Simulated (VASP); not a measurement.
# C (P6_3/mmc) in VASP: further runs

C is run at these levels: r2SCAN; tasks: single point.

Everything below comes from runs of VASP 6.6.1. Logs are shortened: lines on timing, memory, paths and dates and some standing lists are left out, and cuts for length are marked.

## Step 1: The cell of the first run

The structure is hexagonal, space group P6_3/mmc (No. 194). Conventional cell: a = 2.504 Å, b = 2.504 Å, c = 4.127 Å, α = 90.00°, β = 90.00°, γ = 120.00°. Within 2.0 Å of C (site symmetry 3m) lie 4 C at 1.54 to 1.55 Å.

## Step 2: Single point, r2SCAN (strained cell)

Input file POSCAR:

```
C
1.0
    2.5038701137      0.0000000000      0.0000000000
   -1.2519350569      2.1684151262      0.0000000000
    0.0000000000      0.0000000000      4.1271665148
C
4
Direct
    0.3333333333      0.6666666667     -0.0002547465
    0.6666666667      0.3333333333      0.4997452535
    0.3333333333      0.6666666667      0.3742547465
    0.6666666667      0.3333333333      0.8742547465
```

Input file INCAR.step1:

```
SYSTEM = C
  PREC = Accurate
  ENCUT = 1430
  ISMEAR = 0
  SIGMA = 0.02
  LREAL = .FALSE.
  LASPH = .TRUE.
  NELM = 120
  NBANDS = 16
  GGA = PE
  ALGO = Normal
  EDIFF = 1E-5
  LWAVE = .TRUE.
  LCHARG = .FALSE.
  GGA_COMPAT = .FALSE.
```

Input file INCAR.step2:

```
SYSTEM = C
  PREC = Accurate
  ENCUT = 1430
  EDIFF = 1E-6
  ISMEAR = 0
  SIGMA = 0.02
  LREAL = .FALSE.
  LASPH = .TRUE.
  NELM = 120
  ALGO = Normal
  ISIF = 2
  LWAVE = .FALSE.
  LCHARG = .TRUE.
  METAGGA = R2SCAN
  LMIXTAU = .TRUE.
  LELF = .TRUE.
  LVHAR = .TRUE.
  NBANDS = 16
  ISTART = 1
  GGA_COMPAT = .FALSE.
```

Input file KPOINTS:

```
Automatic mesh
0
G
  9 9 6
  0 0 0
```

Potentials or basis: VASP PAW PBE potentials, release 64 (C_h).

On the command line:

```sh
$ cat potpaw_PBE.64/C_h/POTCAR > POTCAR
$ cp INCAR.step1 INCAR
$ mpirun -np 1 vasp_std > vasp.out
$ cp INCAR.step2 INCAR
$ mpirun -np 1 vasp_std > vasp.out
```

OUTCAR:

```text
SYSTEM = C
   PREC = Accurate
   ENCUT = 1430
   EDIFF = 1E-6
   ISMEAR = 0
   LREAL = .FALSE.
   LASPH = .TRUE.
   NELM = 120
   ISIF = 2
   METAGGA = R2SCAN
   ISTART = 1

 ion  position               nearest neighbor table
   1  0.333  0.667  1.000-
   2  0.667  0.333  0.500-
   3  0.333  0.667  0.374-
   4  0.667  0.333  0.874-

  LATTYP: Found a hexagonal cell.
 ALAT       =     2.5038701137
 C/A-ratio  =     1.6483149394

  Lattice vectors:

 A1 = (   2.5038701137,   0.0000000000,   0.0000000000)
 A2 = (  -1.2519350569,   2.1684151262,   0.0000000000)
 A3 = (   0.0000000000,   0.0000000000,   4.1271665148)

Analysis of symmetry for initial positions (statically):
=====================================================================
 Subroutine PRICEL returns:
 Original cell was already a primitive cell.

 Routine SETGRP: Setting up the symmetry group for a
 hexagonal supercell.

 Subroutine GETGRP returns: Found 24 space group operations
 (whereof  6 operations were pure point group operations)
 out of a pool of 24 trial point group operations.

The static configuration has the point symmetry C_3v.
 The point group associated with its full space group is D_6h.

Analysis of symmetry for dynamics (positions and initial velocities):
=====================================================================
 Subroutine PRICEL returns:
 Original cell was already a primitive cell.

 Routine SETGRP: Setting up the symmetry group for a
 hexagonal supercell.

 Subroutine GETGRP returns: Found 24 space group operations
 (whereof  6 operations were pure point group operations)
 out of a pool of 24 trial point group operations.

The dynamic configuration has the point symmetry C_3v.
 The point group associated with its full space group is D_6h.

 Subroutine INISYM returns: Found 24 space group operations
 (whereof  6 operations are pure point group operations),
 and found     1 'primitive' translations

----------------------------------------------------------------------------------------

                                     Primitive cell

  volume of cell :      22.4082

  direct lattice vectors                    reciprocal lattice vectors
     2.503870114  0.000000000  0.000000000     0.399381739  0.230583154  0.000000000
    -1.251935057  2.168415126  0.000000000     0.000000000  0.461166309  0.000000000
[... 90 lines left out ...]
   LREAL  =      F    real-space projection
   EDIFFG = 0.1E-04   stopping-criterion for IOM
   NSW    =      0    number of steps for IOM
   IBRION =     -1    ionic relax: 0-MD 1-quasi-New 2-CG
   NFREE  =      0    steps in history (QN), initial steepest desc. (CG)
   ISIF   =      2    stress and relaxation
   ISYM   =      2    0-nonsym 1-usesym 2-fastsym
   POTIM  = 0.5000    time-step for ionic-motion
   TEBEG  =    0.0;   TEEND  =   0.0 temperature during run
   PSTRESS=    0.0 pullay stress
   NELECT =      16.0000    total number of electrons
   NUPDOWN=      -1.0000    fix difference up-down
   EMIN   =  10.00;   EMAX   =-10.00  energy-range for DOS
   EFERMI =   0.00;   METHOD = LEGACY
   ISMEAR =     0;   SIGMA  =   0.02  broadening in eV -4-tet -1-fermi 0-gaus
   EFERMI_NEDOS =   21; number of points for ismear=-14 and -15
   IALGO  =     38    algorithm
   IMIX   =      4    mixing-type and parameters
     AMIX     =   0.40;   BMIX     =  1.00
     AMIX_MAG =   1.60;   BMIX_MAG =  1.00
  volume/ion in A,a.u.               =       5.60        37.80
  Fermi-wavevector in a.u.,A,eV,Ry     =   1.463231  2.765105 29.130666  2.141044
  Thomas-Fermi vector in A             =   2.579350
   LORBIT       =      0    0 simple, 1 ext, 2 COOP (PROOUT), +10 PAW based schemes
   METAGGA = R2SCAN    functional components
   LHFCALC =     F    Hartree Fock is set to
   AEXX    =    0.0000 exact exchange contribution
   IVDW    =     0    specifies the selected vdW correction
   LEPSILON=     F    determine dielectric tensor
   LRPA    =     F    only Hartree local field effects (RPA)
 non-spin polarized calculation
 Gauss-broadening in eV      SIGMA  =   0.02
  energy-cutoff  :     1430.00
  volume of cell :       22.41
 maximum number of plane-waves:      2784
 NGX is ok and might be reduce to    32

 number of electron      16.0000000 magnetization

 Free energy of the ion-electron system (eV)
  ---------------------------------------------------
  ext. energy  EPLUGINS =         0.00000000
  ---------------------------------------------------
  free energy    TOTEN  =       -39.32449501 eV

  energy without entropy =      -39.32449501  energy(sigma->0) =      -39.32449501

 E-fermi :  11.5744     XC(G=0): -14.3300

 val. band max:       11.4267250197   @ k =   0.0000   0.0000   0.0000
 cond. band min:      14.9892572764   @ k =   0.3333   0.3333   0.0000
 fundamental gap:      3.5625322566
 Fermi energy:        11.5744018817

 k-point     1 :       0.0000    0.0000    0.0000
  band No.  band energies     occupation
      1     -11.7589      2.00000
      2      -5.8071      2.00000
      3      -3.0910      2.00000
      4       8.0065      2.00000
      5       8.0065      2.00000
      6      10.9036      2.00000
[... 433 lines left out ...]
      3      -0.1363      2.00000
      4       0.1439      2.00000
      5       0.1439      2.00000
      6       3.5812      2.00000
[... 8 lines left out ...]
     15      27.9035      0.00000
     16      27.9035      0.00000

 [... further k-points ...]

------------------------ aborting loop because EDIFF is reached ----------------------------------------

  FORCE on cell =-STRESS in cart. coord.  units (eV):
  Direction    XX          YY          ZZ          XY          YZ          ZX
  --------------------------------------------------------------------------------------
  -------------------------------------------------------------------------------------
  Total       -0.1264642     -0.1264642      1.8795535      0.0000000     -0.0000000     -0.0000000
  in kB       -9.0421533     -9.0421533    134.3875561      0.0000000     -0.0000000     -0.0000000
  external PRESSURE =      38.7677498 kB  Pullay stress =       0.0000000 kB

 VOLUME and BASIS-vectors are now :
 -----------------------------------------------------------------------------
  energy-cutoff  :     1430.00
  volume of cell :       22.41
      direct lattice vectors                 reciprocal lattice vectors
     2.503870114  0.000000000  0.000000000     0.399381739  0.230583154  0.000000000
    -1.251935057  2.168415126  0.000000000     0.000000000  0.461166309  0.000000000
     0.000000000  0.000000000  4.127166515     0.000000000  0.000000000  0.242296984

 POSITION                                       TOTAL-FORCE (eV/Angst)
 -----------------------------------------------------------------------------------
     -0.00000      1.44561      4.12612        -0.000000     -0.000000     -0.001899
      1.25194      0.72281      2.06253        -0.000000      0.000000     -0.001899
     -0.00000      1.44561      1.54461         0.000000     -0.000000      0.001899
      1.25194      0.72281      3.60819         0.000000      0.000000      0.001899
 -----------------------------------------------------------------------------------
    total drift:                               -0.000000      0.000000     -0.000197

  FREE ENERGIE OF THE ION-ELECTRON SYSTEM (eV)
  ---------------------------------------------------
  free  energy   TOTEN  =       -39.3244950140 eV

  energy  without entropy=      -39.3244950140  energy(sigma->0) =      -39.32449501
```

OUTCAR.step1:

```text
SYSTEM = C
   PREC = Accurate
   ENCUT = 1430
   ISMEAR = 0
   LREAL = .FALSE.
   LASPH = .TRUE.
[... 688 lines left out ...]
      1.25194      0.72281      2.06253        -0.000000      0.000000     -0.005826
     -0.00000      1.44561      1.54461         0.000000     -0.000000      0.005826
      1.25194      0.72281      3.60819        -0.000000      0.000000      0.005826
 -----------------------------------------------------------------------------------
    total drift:                               -0.000000      0.000000     -0.000001

  FREE ENERGIE OF THE ION-ELECTRON SYSTEM (eV)
  ---------------------------------------------------
  free  energy   TOTEN  =       -36.3146406710 eV

  energy  without entropy=      -36.3146406710  energy(sigma->0) =      -36.31464067
```

OSZICAR.step1:

```text
N       E                     dE             d eps       ncg     rms          rms(c)
DAV:   1     0.683017308959E+02    0.68302E+02   -0.15705E+04  1536   0.219E+03
DAV:   2    -0.323081495362E+02   -0.10061E+03   -0.90255E+02  2128   0.289E+02
DAV:   3    -0.375783890166E+02   -0.52702E+01   -0.52289E+01  2152   0.570E+01
DAV:   4    -0.376122522125E+02   -0.33863E-01   -0.33857E-01  1712   0.525E+00
DAV:   5    -0.376124915300E+02   -0.23932E-03   -0.23927E-03  2112   0.411E-01    0.686E+00
DAV:   6    -0.366428040445E+02    0.96969E+00   -0.57633E-01  1840   0.493E+00    0.376E+00
DAV:   7    -0.363109906565E+02    0.33181E+00   -0.65993E-01  1992   0.537E+00    0.500E-01
DAV:   8    -0.363144669980E+02   -0.34763E-02   -0.14633E-02  1680   0.108E+00    0.590E-02
DAV:   9    -0.363146106919E+02   -0.14369E-03   -0.19127E-04  2056   0.114E-01    0.249E-02
DAV:  10    -0.363146408576E+02   -0.30166E-04   -0.29504E-05  1704   0.467E-02    0.278E-03
DAV:  11    -0.363146406710E+02    0.18653E-06   -0.50777E-07  1208   0.678E-03
   1 F= -.36314641E+02 E0= -.36314641E+02  d E =-.462480E-27
```

Run time: 2 min. Hardware: 1 thread of Intel Xeon Platinum 8488C (Sapphire Rapids), shared host; peak memory 0.25 GiB.

Results:

```yaml
Free_energy: -39.3245 eV
Pressure: 3.9 GPa
Band_gap_on_the_k_mesh: 3.56 eV (least direct gap 5.11 eV)
```

Stress tensor (GPa, compression positive):
```
-0.90  0.00  0.00
 0.00 -0.90  0.00
 0.00  0.00 13.44
```

Levels at points of the mesh, in eV from the valence-band top:
```
           k point  band 5  band 6  band 7  band 8  band 9  band 10  band 11  band 12
(0.00, 0.00, 0.00)   -3.42   -0.52    0.00    0.00    5.11     5.11     5.93     8.33
(0.00, 0.00, 0.50)   -2.06   -2.06   -2.06   -2.06    7.61     7.61     7.61     7.61
```

Caveat: the cell differs from its parent crystal (strained cell); the stress differs along the axes, from -1 to 13 GPa; the PAW data sets were made with another functional, which shifts forces and pressure a little. A k mesh can miss the band edges.

## Step 3: Single point, r2SCAN (strained cell)

Input file POSCAR:

```
C
1.0
    2.5094381924      0.0000000000      0.0000000000
   -1.2547190962      2.1732372239      0.0000000000
    0.0000000000      0.0000000000      4.1271665148
C
4
Direct
    0.3333333333      0.6666666667     -0.0002690400
    0.6666666667      0.3333333333      0.4997309600
    0.3333333333      0.6666666667      0.3742690400
    0.6666666667      0.3333333333      0.8742690400
```

Input file INCAR.step1:

```
SYSTEM = C
PREC = Accurate ; ENCUT = 1430
ISMEAR = 0 ; SIGMA = 0.02
LREAL = .FALSE. ; LASPH = .TRUE.
NELM = 120 ; NBANDS = 16
GGA = PE ; ALGO = Normal
EDIFF = 1E-5 ; LWAVE = .TRUE.
LCHARG = .FALSE. ; GGA_COMPAT = .FALSE.
```

Input file INCAR.step2:

```
SYSTEM = C
PREC = Accurate ; ENCUT = 1430
EDIFF = 1E-6 ; ISMEAR = 0
SIGMA = 0.02 ; LREAL = .FALSE.
LASPH = .TRUE. ; NELM = 120
ALGO = Normal ; ISIF = 2
LWAVE = .FALSE. ; LCHARG = .TRUE.
METAGGA = R2SCAN ; LMIXTAU = .TRUE.
LELF = .TRUE. ; LVHAR = .TRUE.
NBANDS = 16 ; ISTART = 1
GGA_COMPAT = .FALSE.
```

KPOINTS is that of step 2.

Potentials or basis: VASP PAW PBE potentials, release 64 (C_h).

On the command line:

```sh
$ cat potpaw_PBE.64/C_h/POTCAR > POTCAR
$ cp INCAR.step1 INCAR
$ mpirun -np 1 vasp_std > vasp.out
$ cp INCAR.step2 INCAR
$ mpirun -np 1 vasp_std > vasp.out
```

Run time: 2.6 min. Hardware: 1 thread of Intel Xeon Platinum 8488C (Sapphire Rapids), shared host; peak memory 0.25 GiB.

The run converged. Its results:

- Free energy: -39.3232 eV
- Pressure: 1.9 GPa
- Band gap on the k mesh: 3.58 eV (least direct gap 5.07 eV)

Forces in eV/Å, atoms in the order of the input:
```
C    0.000  0.000 -0.002
C    0.000  0.000 -0.002
C    0.000  0.000  0.002
C    0.000  0.000  0.002
```

Stress tensor (GPa, compression positive):
```
-3.88  0.00  0.00
 0.00 -3.88  0.00
 0.00  0.00 13.35
```

Levels at points of the mesh, in eV from the valence-band top:
| k point | band 4 | band 5 | band 6 | band 7 | band 8 | band 9 | band 10 | band 11 | band 12 | band 13 |
| --- | --- | --- | --- | --- | --- | --- | --- | --- | --- | --- |
| (0.00, 0.00, 0.00) | -3.43 | -3.43 | -0.52 | 0.00 | 0.00 | 5.07 | 5.07 | 5.98 | 8.21 | 10.09 |
| (0.00, 0.00, 0.50) | -7.38 | -2.07 | -2.07 | -2.07 | -2.07 | 7.58 | 7.58 | 7.58 | 7.58 | 7.94 |

Caveat: the cell differs from its parent crystal (strained cell); the stress differs along the axes, from -4 to 13 GPa; the PAW data sets were made with another functional, which shifts forces and pressure a little.

## Step 4: Single point, r2SCAN (strained cell)

Input file POSCAR:

```
C
1.0
    2.5033434386      0.0000000000      0.0000000000
   -1.2516717193      2.1679590123      0.0000000000
    0.0000000000      0.0000000000      4.1271665148
C
4
Direct
    0.3333333333      0.6666666667     -0.0002547465
    0.6666666667      0.3333333333      0.4997452535
    0.3333333333      0.6666666667      0.3742547465
    0.6666666667      0.3333333333      0.8742547465
```

Input file INCAR.step1:

```
PREC     = Accurate       # precision mode
ENCUT    = 1430           # plane-wave cutoff, eV
ISMEAR   = 0              # smearing method
SIGMA    = 0.02           # smearing width, eV
LREAL    = F              # projectors in reciprocal space
LASPH    = T              # aspherical terms in the spheres
NELM     = 120            # most SCF steps
NBANDS   = 16             # bands
GGA      = PE             # functional
ALGO     = Normal         # electronic algorithm
EDIFF    = 1E-5           # SCF threshold, eV
LWAVE    = T              # write WAVECAR
LCHARG   = F              # write CHGCAR
GGA_COMPAT= F
```

Input file INCAR.step2:

```
PREC     = Accurate       # precision mode
ENCUT    = 1430           # plane-wave cutoff, eV
EDIFF    = 1E-6           # SCF threshold, eV
ISMEAR   = 0              # smearing method
SIGMA    = 0.02           # smearing width, eV
LREAL    = F              # projectors in reciprocal space
LASPH    = T              # aspherical terms in the spheres
NELM     = 120            # most SCF steps
ALGO     = Normal         # electronic algorithm
ISIF     = 2              # what is computed and relaxed
LWAVE    = F              # write WAVECAR
LCHARG   = F              # write CHGCAR
METAGGA  = R2SCAN         # meta-GGA
LMIXTAU  = T            
NBANDS   = 16             # bands
ISTART   = 1            
GGA_COMPAT= F
```

Input file KPOINTS:

```
Automatic mesh
0
Gamma
  9 9 6
```

On the command line:

```sh
$ cat potpaw_PBE.64/C_h/POTCAR > POTCAR
$ cp INCAR.step1 INCAR
$ mpirun -np 1 vasp_std > vasp.out
$ cp INCAR.step2 INCAR
$ mpirun -np 1 vasp_std > vasp.out
```

Run time: 2.4 min. Hardware: 1 thread of Intel Xeon Platinum 8375C at 2.90GHz (Ice Lake), shared host; peak memory 0.25 GiB.

It converged, with:

```yaml
Free_energy: -39.3245 eV
Pressure: 4.1 GPa
Band_gap_on_the_k_mesh: 3.56 eV (least direct gap 5.11 eV)
```

Stress tensor (GPa, compression positive):
```
-0.62  0.00  0.00
 0.00 -0.62  0.00
 0.00  0.00 13.45
```

Levels at points of the mesh, in eV from the valence-band top:
| k point | band 4 | band 5 | band 6 | band 7 | band 8 | band 9 | band 10 | band 11 | band 12 | band 13 |
| --- | --- | --- | --- | --- | --- | --- | --- | --- | --- | --- |
| (0.00, 0.00, 0.00) | -3.42 | -3.42 | -0.52 | 0.00 | 0.00 | 5.11 | 5.11 | 5.93 | 8.34 | 10.12 |
| (0.00, 0.00, 0.50) | -7.43 | -2.06 | -2.06 | -2.06 | -2.06 | 7.62 | 7.62 | 7.62 | 7.62 | 8.02 |

Caveat: the cell differs from its parent crystal (strained cell); the stress differs along the axes, from -1 to 13 GPa; the PAW data sets were made with another functional, which shifts forces and pressure a little. A k mesh can miss the band edges.

## Step 5: Summary

```tsv
cell	gap on the mesh (eV)	pressure (GPa)
a = 2.504, b = 2.504, c = 4.127 Å, angles 90.0, 90.0, 120.0°, 4 atoms	3.56	3.9
a = 2.509, b = 2.509, c = 4.127 Å, angles 90.0, 90.0, 120.0°, 4 atoms	3.58	1.9
a = 2.503, b = 2.503, c = 4.127 Å, angles 90.0, 90.0, 120.0°, 4 atoms	3.56	4.1
```

Alike in all rows: task single point; level r2SCAN; potentials or basis VASP PAW PBE potentials, release 64 (C_h); no spin polarisation; k mesh 9 × 9 × 6; cutoff (eV) 1430; smearing gaussian 0.02 eV.

Caveats: the PAW data sets were made with another functional, which shifts forces and pressure a little; the stress differs along the axes, from -1 to 13 GPa (at least some runs); the stress differs along the axes, from -4 to 13 GPa (at least some runs).

Total energies depend on the potentials used, so only differences within one code and one set of settings carry meaning.
